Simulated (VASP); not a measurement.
# Al in VASP: single point with PBE

Aim: the single point of Al with PBE.

Program: VASP 6.6.1. These are calculated values, not measurements. Logs are shortened: lines on timing, memory, paths and dates and some standing lists are left out, and cuts for length are marked.

## Step 1: The cell of the first run

The cell holds a sublattice, 2 atoms: a = 3.037 Å, b = 3.037 Å, c = 13.644 Å, α = 90.00°, β = 90.00°, γ = 120.00°.

## Step 2: Single point, PBE

INCAR

```
ALGO = Normal ; EDIFF = 1E-6
ENCUT = 400 ; GGA = PE
GGA_COMPAT = False ; ISIF = 2
ISMEAR = 0 ; LASPH = True
LCHARG = False ; LREAL = False
LWAVE = False ; NBANDS = 10
NELM = 120 ; PREC = Accurate
SIGMA = 0.1
```

KPOINTS

```
k-points
0
Gamma
  9 9 2
```

POSCAR

```
Al
1.0
    3.0374120400      0.0000000000      0.0000000000
   -1.5187060200      2.6304759884      0.0000000000
    0.0000000000      0.0000000000     13.6437110000
Al
2
Direct
    0.6666666700      0.3333333300      0.7489700000
    0.3333333300      0.6666666700      0.2510300000
```

Potentials or basis: VASP PAW PBE potentials, release 64 (Al).

Command:

```sh
$ cat potpaw_PBE.64/Al/POTCAR > POTCAR
$ mpirun -np 1 vasp_std > vasp.out
```

OUTCAR:

```text
EDIFF = 1E-6
   ENCUT = 400
   GGA = PE
   ISIF = 2
   ISMEAR = 0
   LASPH = True
   LREAL = False
   NELM = 120
   PREC = Accurate

 ion  position               nearest neighbor table
   1  0.667  0.333  0.749-
   2  0.333  0.667  0.251-

  LATTYP: Found a hexagonal cell.
 ALAT       =     3.0374120400
 C/A-ratio  =     4.4918867840

  Lattice vectors:

 A1 = (   3.0374120400,   0.0000000000,   0.0000000000)
 A2 = (  -1.5187060200,   2.6304759884,   0.0000000000)
 A3 = (   0.0000000000,   0.0000000000,  13.6437110000)

Analysis of symmetry for initial positions (statically):
=====================================================================
 Subroutine PRICEL returns:
 Original cell was already a primitive cell.

 Routine SETGRP: Setting up the symmetry group for a
 hexagonal supercell.

 Subroutine GETGRP returns: Found 12 space group operations
 (whereof 12 operations were pure point group operations)
 out of a pool of 24 trial point group operations.

The static configuration has the point symmetry D_3d.

Analysis of symmetry for dynamics (positions and initial velocities):
=====================================================================
 Subroutine PRICEL returns:
 Original cell was already a primitive cell.

 Routine SETGRP: Setting up the symmetry group for a
 hexagonal supercell.

 Subroutine GETGRP returns: Found 12 space group operations
 (whereof 12 operations were pure point group operations)
 out of a pool of 24 trial point group operations.

The dynamic configuration has the point symmetry D_3d.

 Subroutine INISYM returns: Found 12 space group operations
 (whereof 12 operations are pure point group operations),
 and found     1 'primitive' translations

----------------------------------------------------------------------------------------

                                     Primitive cell

  volume of cell :     109.0111

  direct lattice vectors                    reciprocal lattice vectors
     3.037412040  0.000000000  0.000000000     0.329227641  0.190079667  0.000000000
    -1.518706020  2.630475988  0.000000000     0.000000000  0.380159334  0.000000000
     0.000000000  0.000000000 13.643711000     0.000000000  0.000000000  0.073293842

  length of vectors
     3.037412040  3.037412040 13.643711000     0.380159334  0.380159334  0.073293842

  position of ions in fractional coordinates (direct lattice)
     0.666666670  0.333333330  0.748970000
     0.333333330  0.666666670  0.251030000

  ion indices of the primitive-cell ions
   primitive index   ion index
                 1           1
                 2           2

----------------------------------------------------------------------------------------

 KPOINTS: k-points

Automatic generation of k-mesh.
 Grid dimensions read from file:
 generate k-points for:    9    9    2

 Generating k-lattice:

  Cartesian coordinates                     Fractional coordinates (reciprocal lattice)
     0.036580849  0.021119963  0.000000000     0.111111111 -0.000000000  0.000000000
     0.000000000  0.042239926  0.000000000     0.000000000  0.111111111  0.000000000
     0.000000000  0.000000000  0.036646921     0.000000000  0.000000000  0.500000000

  Length of vectors
     0.042239926  0.042239926  0.036646921

  Shift w.r.t. Gamma in fractional coordinates (k-lattice)
     0.000000000  0.000000000  0.000000000

 Subroutine IBZKPT returns following result:
 ===========================================

 Found     24 irreducible k-points:

 Following reciprocal coordinates:
            Coordinates               Weight
  0.000000  0.000000  0.000000      1.000000
  0.111111  0.000000  0.000000      6.000000
  0.222222  0.000000  0.000000      6.000000
  0.333333 -0.000000  0.000000      6.000000
  0.444444  0.000000  0.000000      6.000000
  0.111111  0.111111  0.000000      6.000000
[... 16 lines left out ...]
  0.333333  0.222222  0.500000     12.000000
  0.333333  0.333333  0.500000      2.000000
   k-points           NKPTS =     24   k-points in BZ     NKDIM =     24   number of bands    NBANDS=     10
   number of dos      NEDOS =    301   number of ions     NIONS =      2
   total plane-waves  NPLWV =  36000
   dimension x,y,z NGX =    20 NGY =   20 NGZ =   90
   dimension x,y,z NGXF=    40 NGYF=   40 NGZF=  180
   ions per type =               2
   NGX,Y,Z   is equivalent  to a cutoff of  10.95, 10.95, 10.97 a.u.
   NGXF,Y,Z  is equivalent  to a cutoff of  21.89, 21.89, 21.93 a.u.
 SYSTEM =  unknown system
   PREC   = accura    normal or accurate (medium, high low for compatibility)
   ISTART =      0    job   : 0-new  1-cont  2-samecut
   ICHARG =      2    charge: 1-file 2-atom 10-const
   ISPIN  =      1    spin polarized calculation?
   LNONCOLLINEAR =      F non collinear calculations
   LSORBIT =      F    spin-orbit coupling
   LASPH  =      T    aspherical Exc in radial PAW
   ENCUT  =  400.0 eV  29.40 Ry    5.42 a.u.   4.95  4.95 22.25*2*pi/ulx,y,z
   NELM   =    120;   NELMIN=  2; NELMDL= -5     # of ELM steps
   EDIFF  = 0.1E-05   stopping-criterion for ELM
   LREAL  =      F    real-space projection
   EDIFFG = 0.1E-04   stopping-criterion for IOM
   NSW    =      0    number of steps for IOM
   IBRION =     -1    ionic relax: 0-MD 1-quasi-New 2-CG
   NFREE  =      0    steps in history (QN), initial steepest desc. (CG)
   ISIF   =      2    stress and relaxation
   ISYM   =      2    0-nonsym 1-usesym 2-fastsym
   POTIM  = 0.5000    time-step for ionic-motion
   TEBEG  =    0.0;   TEEND  =   0.0 temperature during run
   PSTRESS=    0.0 pullay stress
   NELECT =       6.0000    total number of electrons
   NUPDOWN=      -1.0000    fix difference up-down
   EMIN   =  10.00;   EMAX   =-10.00  energy-range for DOS
   EFERMI =   0.00;   METHOD = LEGACY
   ISMEAR =     0;   SIGMA  =   0.10  broadening in eV -4-tet -1-fermi 0-gaus
   EFERMI_NEDOS =   21; number of points for ismear=-14 and -15
   IALGO  =     38    algorithm
   IMIX   =      4    mixing-type and parameters
     AMIX     =   0.40;   BMIX     =  1.00
     AMIX_MAG =   1.60;   BMIX_MAG =  1.00
  volume/ion in A,a.u.               =      54.51       367.82
  Fermi-wavevector in a.u.,A,eV,Ry     =   0.622733  1.176794  5.276286  0.387796
  Thomas-Fermi vector in A             =   1.682692
   LORBIT       =      0    0 simple, 1 ext, 2 COOP (PROOUT), +10 PAW based schemes
   GGA     = PE    functional components
   LHFCALC =     F    Hartree Fock is set to
   AEXX    =    0.0000 exact exchange contribution
   IVDW    =     0    specifies the selected vdW correction
   LEPSILON=     F    determine dielectric tensor
   LRPA    =     F    only Hartree local field effects (RPA)
 non-spin polarized calculation
 Gauss-broadening in eV      SIGMA  =   0.10
  energy-cutoff  :      400.00
  volume of cell :      109.01
 maximum number of plane-waves:      2013
 NGX is ok and might be reduce to    20
   NGX =  9   NGY =  9   NGZ = 45

 number of electron       6.0000000 magnetization

 Free energy of the ion-electron system (eV)
  ---------------------------------------------------
  ext. energy  EPLUGINS =         0.00000000
  ---------------------------------------------------
  free energy    TOTEN  =        -5.42115291 eV

  energy without entropy =       -5.40118944  energy(sigma->0) =       -5.41117117

 E-fermi :  -0.3644     XC(G=0):  -5.4424

 val. band max:       -0.3702733474   @ k =   0.3333   0.2222   0.0000
 cond. band min:      -0.3378476666   @ k =   0.2222   0.0000   0.0000
 fundamental gap:      0.0324256808
 Fermi energy:        -0.3643852384

 k-point     1 :       0.0000    0.0000    0.0000
  band No.  band energies     occupation
      1      -7.5641      2.00000
      2      -7.5540      2.00000
      3      -1.5930      2.00000
      4      -1.3386      2.00000
      5       2.3791      0.00000
      6       4.5597      0.00000
      7       4.6777      0.00000
      8       9.3600      0.00000
      9       9.5135      0.00000
     10      10.9036      0.00000

 k-point     2 :       0.1111    0.0000    0.0000
  band No.  band energies     occupation
      1      -7.3009      2.00000
      2      -7.2908      2.00000
      3      -1.3399      2.00000
      4      -1.0877      2.00000
      5       2.6403      0.00000
      6       4.7893      0.00000
      7       4.9359      0.00000
      8       8.1101      0.00000
      9       8.3130      0.00000
     10       9.5725      0.00000

 k-point     3 :       0.2222    0.0000    0.0000
  band No.  band energies     occupation
      1      -6.5143      2.00000
      2      -6.5042      2.00000
      3      -0.5832      1.99803
      4      -0.3378      0.70744
      5       3.3820      0.00000
      6       4.5607      0.00000
      7       4.8370      0.00000
      8       5.7054      0.00000
      9       5.8642      0.00000
     10       8.2492      0.00000

 k-point     4 :       0.3333   -0.0000    0.0000
  band No.  band energies     occupation
      1      -5.2132      2.00000
      2      -5.2034      2.00000
      3       0.6630      0.00000
      4       0.8945      0.00000
      5       1.5905      0.00000
      6       1.5975      0.00000
      7       4.8052      0.00000
      8       6.8598      0.00000
      9       6.8755      0.00000
     10       7.3587      0.00000
[... 222 lines left out ...]
 k-point    22 :       0.2222    0.2222    0.5000
  band No.  band energies     occupation
      1      -4.4336      2.00000
      2      -4.4331      2.00000
      3       1.5006      0.00000
      4       1.5071      0.00000
      5       2.2913      0.00000
      6       2.2914      0.00000
      7       2.3653      0.00000
      8       2.3654      0.00000
      9       6.2669      0.00000
     10       6.2677      0.00000

 k-point    23 :       0.3333    0.2222    0.5000
  band No.  band energies     occupation
      1      -2.6430      2.00000
      2      -2.6425      2.00000
      3      -0.3748      1.11727
      4      -0.3744      1.11277
      5       1.8470      0.00000
      6       1.8474      0.00000
      7       3.0624      0.00000
      8       3.0675      0.00000
      9       5.8741      0.00000
     10       5.8789      0.00000

 k-point    24 :       0.3333    0.3333    0.5000
  band No.  band energies     occupation
      1      -0.6808      1.99999
      2      -0.6808      1.99999
      3      -0.5963      1.99896
      4      -0.5962      1.99895
      5      -0.5962      1.99895
      6      -0.5960      1.99894
      7       3.9771      0.00000
      8       3.9771      0.00000
      9       6.3051      0.00000
     10       6.3078      0.00000

------------------------ aborting loop because EDIFF is reached ----------------------------------------

  FORCE on cell =-STRESS in cart. coord.  units (eV):
  Direction    XX          YY          ZZ          XY          YZ          ZX
  --------------------------------------------------------------------------------------
  -------------------------------------------------------------------------------------
  Total       -3.8723538     -3.8723538     -0.0492265      0.0000000      0.0000000      0.0000000
  in kB      -56.9134683    -56.9134683     -0.7235011      0.0000000      0.0000000      0.0000000
  external PRESSURE =     -38.1834792 kB  Pullay stress =       0.0000000 kB

 VOLUME and BASIS-vectors are now :
 -----------------------------------------------------------------------------
  energy-cutoff  :      400.00
  volume of cell :      109.01
      direct lattice vectors                 reciprocal lattice vectors
     3.037412040  0.000000000  0.000000000     0.329227641  0.190079667  0.000000000
    -1.518706020  2.630475988  0.000000000     0.000000000  0.380159334  0.000000000
     0.000000000  0.000000000 13.643711000     0.000000000  0.000000000  0.073293842

 POSITION                                       TOTAL-FORCE (eV/Angst)
 -----------------------------------------------------------------------------------
      1.51871      0.87683     10.21873        -0.000000      0.000000     -0.000219
     -0.00000      1.75365      3.42498         0.000000     -0.000000      0.000219
 -----------------------------------------------------------------------------------
    total drift:                               -0.000000      0.000000     -0.000000

  FREE ENERGIE OF THE ION-ELECTRON SYSTEM (eV)
  ---------------------------------------------------
  free  energy   TOTEN  =        -5.4211529061 eV

  energy  without entropy=       -5.4011894367  energy(sigma->0) =       -5.41117117
```

It took 22 s on 1 thread of Intel Xeon Platinum 8259CL at 2.50GHz (Skylake/Cascade Lake), shared host; peak memory 0.17 GiB.

What came out:

| Item | Value |
| --- | --- |
| Free energy | -5.4212 eV |
| Pressure | -3.8 GPa |
| Band gap on the k mesh | zero (bands 3 and 4 overlap by 3.58 eV) |

Levels at points of the mesh, in eV from the Fermi level:
| k point | band 2 | band 3 | band 4 | band 5 | band 6 | band 7 |
| --- | --- | --- | --- | --- | --- | --- |
| (0.00, 0.00, 0.00) | -7.19 | -1.23 | -0.97 | 2.74 | 4.92 | 5.04 |
| (0.00, 0.00, 0.50) | -7.19 | -1.11 | -1.11 | 3.38 | 3.38 | 7.19 |

The gap in the log of VASP goes by the Fermi energy; the results here count the filled bands.